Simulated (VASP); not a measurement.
# Al6Cu4F in VASP: single point with PBEsol+D3(BJ)

Aim: the single point of Al6Cu4F with PBEsol+D3(BJ).

Program: VASP 6.6.1. These are calculated values, not measurements. Logs are shortened: lines on timing, memory, paths and dates and some standing lists are left out, and cuts for length are marked.

### Step 1. The cell of the first run

The cell holds a slab with vacuum, 11 atoms: a = 4.828 Å, b = 4.877 Å, c = 24.775 Å, α = 90.00°, β = 90.00°, γ = 119.67°.

### Step 2. Single point, PBEsol+D3(BJ)

Contents of INCAR:

```
SYSTEM = Al6Cu4F
PREC     = Accurate       ! precision mode
ENCUT    = 520            ! plane-wave cutoff, eV
EDIFF    = 1E-6           ! SCF threshold, eV
ISMEAR   = 0              ! smearing method
SIGMA    = 0.1            ! smearing width, eV
LREAL    = .False.        ! projectors in reciprocal space
LASPH    = .True.         ! aspherical terms in the spheres
NELM     = 120            ! most SCF steps
ALGO     = Normal         ! electronic algorithm
ISIF     = 2              ! what is computed and relaxed
LWAVE    = .False.        ! write WAVECAR
LCHARG   = .True.         ! write CHGCAR
LDIPOL   = .True.       
IDIPOL   = 3            
DIPOL    = 0.5 0.5 0.477
GGA      = PS             ! functional
IVDW     = 12             ! dispersion correction
LELF     = .True.         ! ELF
LVHAR    = .True.       
LVACPOTAV= .True.       
NBANDS   = 46             ! bands
GGA_COMPAT= .False.      
NELMDL   = -8
```

Contents of KPOINTS:

```
Automatic mesh
0
Gamma
  7 7 1
  0 0 0
```

Contents of POSCAR:

```
Al6Cu4F
1.0
    4.8278486186      0.0000000000      0.0000000000
   -2.4139243093      4.2377626272      0.0000000000
    0.0000000000      0.0000000000     24.7748846099
Al Cu F
6 4 1
Direct
    0.7500000000      0.5000000000      0.3430893881
    0.2500000000      0.5000000000      0.4051329458
    0.9084654000      0.8169308000      0.4580759653
    0.5915346000      0.1830692000      0.4580759653
    0.2500000000      0.5000000000      0.5207911664
    0.7500000000      0.5000000000      0.5804631249
    0.7500000000      0.0000000000      0.3741111669
    0.2500000000      0.0000000000      0.3741111669
    0.2500000000      0.0000000000      0.5419756120
    0.7500000000      0.0000000000      0.5419756120
    0.7500000000      0.5000000000      0.6470641333
```

Potentials or basis: VASP PAW PBE potentials, release 64 (Al, Cu, F).

Run with:

```console
cat potpaw_PBE.64/Al/POTCAR potpaw_PBE.64/Cu/POTCAR potpaw_PBE.64/F/POTCAR > POTCAR
mpirun -np 1 vasp_std > vasp.out
```

OUTCAR:

```text
SYSTEM = Al6Cu4F
   PREC = Accurate
   ENCUT = 520
   EDIFF = 1E-6
   ISMEAR = 0
   LREAL = .False.
   LASPH = .True.
   NELM = 120
   ISIF = 2
   GGA = PS
   IVDW = 12
   NELMDL = -8
 IVDW          = 12

 ion  position               nearest neighbor table
   1  0.750  0.500  0.343-   7 2.56   8 2.56   7 2.56   8 2.56   2 2.86   2 2.86   4 3.15   3 3.15

   2  0.250  0.500  0.405-   7 2.56   8 2.56   8 2.56   7 2.56   1 2.86   1 2.86   5 2.87   4 3.06
                             3 3.06   4 3.06   3 3.06   4 3.18   3 3.18
   3  0.908  0.817  0.458-  10 2.53   9 2.53   7 2.53   8 2.53   4 2.69   4 2.87   4 2.87   2 3.06
                             2 3.06   1 3.15   5 3.17   5 3.17   2 3.18   5 3.29   6 3.32
   4  0.592  0.183  0.458-  10 2.53   9 2.53   7 2.53   8 2.53   3 2.69   3 2.87   3 2.87   2 3.06
                             2 3.06   1 3.15   5 3.17   5 3.17   2 3.18   5 3.29   6 3.32
   5  0.250  0.500  0.521-   9 2.49  10 2.49   9 2.49  10 2.49   6 2.83   6 2.83   2 2.87   3 3.17
                             4 3.17   4 3.17   3 3.17   4 3.29   3 3.29
   6  0.750  0.500  0.580-  11 1.65  10 2.62   9 2.62  10 2.62   9 2.62   5 2.83   5 2.83   4 3.32
                             3 3.32
   7  0.750  0.000  0.374-   8 2.41   8 2.41   3 2.53   4 2.53   1 2.56   1 2.56   2 2.56   2 2.56

   8  0.250  0.000  0.374-   7 2.41   7 2.41   3 2.53   4 2.53   1 2.56   1 2.56   2 2.56   2 2.56

   9  0.250  0.000  0.542-  10 2.41  10 2.41   5 2.49   5 2.49   3 2.53   4 2.53   6 2.62   6 2.62

  10  0.750  0.000  0.542-   9 2.41   9 2.41   5 2.49   5 2.49   3 2.53   4 2.53   6 2.62   6 2.62

  11  0.750  0.500  0.647-   6 1.65

  LATTYP: Found a base centered orthorhombic cell.
 ALAT       =     4.8278486186
 B/A-ratio  =     1.7555490911
 C/A-ratio  =     5.1316614432

  Lattice vectors:

 A1 = (   2.4139243093,  -4.2377626272,   0.0000000000)
 A2 = (   2.4139243093,   4.2377626272,   0.0000000000)
 A3 = (   0.0000000000,   0.0000000000,  24.7748846099)

Analysis of symmetry for initial positions (statically):
=====================================================================
 Subroutine PRICEL returns:
 Original cell was already a primitive cell.

 Routine SETGRP: Setting up the symmetry group for a
 base centered orthorhombic supercell.

 Subroutine GETGRP returns: Found  4 space group operations
 (whereof  2 operations were pure point group operations)
 out of a pool of  8 trial point group operations.

The static configuration has the point symmetry C_1h.
 The point group associated with its full space group is C_2v.

Analysis of symmetry for dynamics (positions and initial velocities):
=====================================================================
 Subroutine PRICEL returns:
 Original cell was already a primitive cell.

 Routine SETGRP: Setting up the symmetry group for a
 base centered orthorhombic supercell.

 Subroutine GETGRP returns: Found  4 space group operations
 (whereof  2 operations were pure point group operations)
 out of a pool of  8 trial point group operations.

The dynamic configuration has the point symmetry C_1h.
 The point group associated with its full space group is C_2v.

 Subroutine INISYM returns: Found  4 space group operations
 (whereof  2 operations are pure point group operations),
 and found     1 'primitive' translations

----------------------------------------------------------------------------------------

                                     Primitive cell

  volume of cell :     506.8762

  direct lattice vectors                    reciprocal lattice vectors
     4.827848619  0.000000000  0.000000000     0.207131598  0.117986788  0.000000000
    -2.413924309  4.237762627  0.000000000     0.000000000  0.235973576  0.000000000
     0.000000000  0.000000000 24.774884610     0.000000000  0.000000000  0.040363457

  length of vectors
     4.827848619  4.877054711 24.774884610     0.238378651  0.235973576  0.040363457

  position of ions in fractional coordinates (direct lattice)
     0.750000000  0.500000000  0.343089388
     0.250000000  0.500000000  0.405132946
     0.908465400  0.816930800  0.458075965
     0.591534600  0.183069200  0.458075965
     0.250000000  0.500000000  0.520791166
[... 27 lines left out ...]
 generate k-points for:    7    7    1

 Generating k-lattice:

  Cartesian coordinates                     Fractional coordinates (reciprocal lattice)
     0.029590228  0.016855255  0.000000000     0.142857143  0.000000000  0.000000000
     0.000000000  0.033710511  0.000000000     0.000000000  0.142857143  0.000000000
     0.000000000  0.000000000  0.040363457     0.000000000  0.000000000  1.000000000

  Length of vectors
     0.034054093  0.033710511  0.040363457

  Shift w.r.t. Gamma in fractional coordinates (k-lattice)
     0.000000000  0.000000000  0.000000000

 Subroutine IBZKPT returns following result:
 ===========================================

 Found     16 irreducible k-points:

 Following reciprocal coordinates:
            Coordinates               Weight
  0.000000  0.000000  0.000000      1.000000
  0.142857  0.000000  0.000000      4.000000
  0.285714  0.000000  0.000000      4.000000
  0.428571  0.000000  0.000000      4.000000
  0.000000  0.142857  0.000000      2.000000
  0.142857  0.142857  0.000000      4.000000
[... 8 lines left out ...]
  0.000000  0.428571  0.000000      2.000000
  0.142857  0.428571  0.000000      2.000000
   k-points           NKPTS =     16   k-points in BZ     NKDIM =     16   number of bands    NBANDS=     46
   number of dos      NEDOS =    301   number of ions     NIONS =     11
   total plane-waves  NPLWV = 248832
   dimension x,y,z NGX =    36 NGY =   36 NGZ =  192
   dimension x,y,z NGXF=    72 NGYF=   72 NGZF=  384
   ions per type =               6   4   1
   NGX,Y,Z   is equivalent  to a cutoff of  12.40, 12.27, 12.88 a.u.
   NGXF,Y,Z  is equivalent  to a cutoff of  24.79, 24.54, 25.77 a.u.
 SYSTEM =  Al6Cu4F
   PREC   = accura    normal or accurate (medium, high low for compatibility)
   ISTART =      0    job   : 0-new  1-cont  2-samecut
   ICHARG =      2    charge: 1-file 2-atom 10-const
   ISPIN  =      1    spin polarized calculation?
   LNONCOLLINEAR =      F non collinear calculations
   LSORBIT =      F    spin-orbit coupling
   LASPH  =      T    aspherical Exc in radial PAW
   ENCUT  =  520.0 eV  38.22 Ry    6.18 a.u.   8.98  9.07 46.06*2*pi/ulx,y,z
   NELM   =    120;   NELMIN=  2; NELMDL= -8     # of ELM steps
   EDIFF  = 0.1E-05   stopping-criterion for ELM
   LREAL  =      F    real-space projection
   EDIFFG = 0.1E-04   stopping-criterion for IOM
   NSW    =      0    number of steps for IOM
   IBRION =     -1    ionic relax: 0-MD 1-quasi-New 2-CG
   NFREE  =      0    steps in history (QN), initial steepest desc. (CG)
   ISIF   =      2    stress and relaxation
   ISYM   =      2    0-nonsym 1-usesym 2-fastsym
   POTIM  = 0.5000    time-step for ionic-motion
   TEBEG  =    0.0;   TEEND  =   0.0 temperature during run
   PSTRESS=    0.0 pullay stress
   NELECT =      69.0000    total number of electrons
   NUPDOWN=      -1.0000    fix difference up-down
   EMIN   =  10.00;   EMAX   =-10.00  energy-range for DOS
   EFERMI =   0.00;   METHOD = LEGACY
   ISMEAR =     0;   SIGMA  =   0.10  broadening in eV -4-tet -1-fermi 0-gaus
   EFERMI_NEDOS =   21; number of points for ismear=-14 and -15
   IALGO  =     38    algorithm
   IMIX   =      4    mixing-type and parameters
     AMIX     =   0.40;   BMIX     =  1.00
     AMIX_MAG =   1.60;   BMIX_MAG =  1.00
  volume/ion in A,a.u.               =      46.08       310.96
  Fermi-wavevector in a.u.,A,eV,Ry     =   0.842152  1.591437  9.649527  0.709220
  Thomas-Fermi vector in A             =   1.956812
   LORBIT       =      0    0 simple, 1 ext, 2 COOP (PROOUT), +10 PAW based schemes
   GGA     = PS    functional components
   LHFCALC =     F    Hartree Fock is set to
   AEXX    =    0.0000 exact exchange contribution
   IVDW    =    12    specifies the selected vdW correction
   LEPSILON=     F    determine dielectric tensor
   LRPA    =     F    only Hartree local field effects (RPA)
 non-spin polarized calculation
 Gauss-broadening in eV      SIGMA  =   0.10
  energy-cutoff  :      520.00
  volume of cell :      506.88
 maximum number of plane-waves:     13707
   NGX = 17   NGY = 19   NGZ = 93

 number of electron      69.0000045 magnetization

 dipolmoment           0.000000      0.000000      0.326127 electrons x Angstroem

 Free energy of the ion-electron system (eV)
  ---------------------------------------------------
  ext. energy  EPLUGINS =         0.00000000
  ---------------------------------------------------
  free energy    TOTEN  =       -46.36263976 eV

  energy without entropy =      -46.33733079  energy(sigma->0) =      -46.34998528

 E-fermi :  -1.6869     XC(G=0):  -4.0766

 val. band max:       -1.6895345811   @ k =   0.1429   0.1429   0.0000
 cond. band min:      -1.6387658674   @ k =  -0.2857   0.1429   0.0000
 fundamental gap:      0.0507687137
 Fermi energy:        -1.6868734355

 k-point     1 :       0.0000    0.0000    0.0000
  band No.  band energies     occupation
      1     -24.3827      2.00000
      2     -11.8593      2.00000
      3     -10.1317      2.00000
      4      -7.7933      2.00000
      5      -6.7798      2.00000
      6      -6.5940      2.00000
[... 773 lines left out ...]
     45       4.1862      0.00000
     46       4.3806      0.00000

------------------------ aborting loop because EDIFF is reached ----------------------------------------

 Edisp (eV)   -2.48387

 E8    (eV) :    -1.6929

  FORCE on cell =-STRESS in cart. coord.  units (eV):
  Direction    XX          YY          ZZ          XY          YZ          ZX
  --------------------------------------------------------------------------------------
  -------------------------------------------------------------------------------------
  Total      -5.34022    -7.20124    -1.39262     0.00000     0.00000     0.00000
  in kB     -16.87981   -22.76229    -4.40193     0.00000     0.00000     0.00000
  external pressure =      -14.68 kB  Pullay stress =        0.00 kB

 VOLUME and BASIS-vectors are now :
 -----------------------------------------------------------------------------
  energy-cutoff  :      520.00
  volume of cell :      506.88
      direct lattice vectors                 reciprocal lattice vectors
     4.827848619  0.000000000  0.000000000     0.207131598  0.117986788  0.000000000
    -2.413924309  4.237762627  0.000000000     0.000000000  0.235973576  0.000000000
     0.000000000  0.000000000 24.774884610     0.000000000  0.000000000  0.040363457

 POSITION                                       TOTAL-FORCE (eV/Angst)
 -----------------------------------------------------------------------------------
      2.41392      2.11888      8.50000         0.000000      0.000000      0.660326
      0.00000      2.11888     10.03712         0.000000      0.000000     -0.080299
      2.41392      3.46196     11.34878         0.000000     -0.007524      0.001217
      2.41392      0.77580     11.34878        -0.000000      0.007524      0.001217
      0.00000      2.11888     12.90254        -0.000000      0.000000     -0.063257
      2.41392      2.11888     14.38091        -0.000000      0.000000     -0.271180
      3.62089      0.00000      9.26856        -0.000000      0.000000     -0.173017
      1.20696      0.00000      9.26856        -0.000000      0.000000     -0.173017
      1.20696      0.00000     13.42738        -0.000000      0.000000     -0.042772
      3.62089      0.00000     13.42738         0.000000      0.000000     -0.042772
      2.41392      2.11888     16.03094        -0.000000      0.000000      0.183553
 -----------------------------------------------------------------------------------
    total drift:                               -0.000000      0.000000     -0.002172

  FREE ENERGIE OF THE ION-ELECTRON SYSTEM (eV)
  ---------------------------------------------------
  free  energy   TOTEN  =       -48.8465068491 eV

  energy  without entropy=      -48.8211978842  energy(sigma->0) =      -48.83385237

 vacuum level on the upper side and lower side of the slab         5.491         2.607
```

Wall time 29 min (1 thread of Oxide Virtual Turin-like, shared host); peak memory 0.67 GiB.

Results:

```
Free energy                : -48.8465 eV
Largest force              : 0.660 eV/Å
Band gap on the k mesh     : zero (an odd number of electrons rules out a gap without spin polarisation)
Dispersion energy per atom : -0.226 eV
```

Forces on the atoms (eV/Å):
```
Al   0.000  0.000  0.660
Al   0.000  0.000 -0.080
Al   0.000 -0.008  0.001
Al   0.000  0.008  0.001
Al   0.000  0.000 -0.063
Al   0.000  0.000 -0.271
Cu   0.000  0.000 -0.173
Cu   0.000  0.000 -0.173
Cu   0.000  0.000 -0.043
Cu   0.000  0.000 -0.043
F    0.000  0.000  0.184
```

Caveat: three body term missing; the PAW data sets were made with another functional, which shifts forces and pressure a little.

The gap in the log of VASP goes by the Fermi energy; the results here count the filled bands.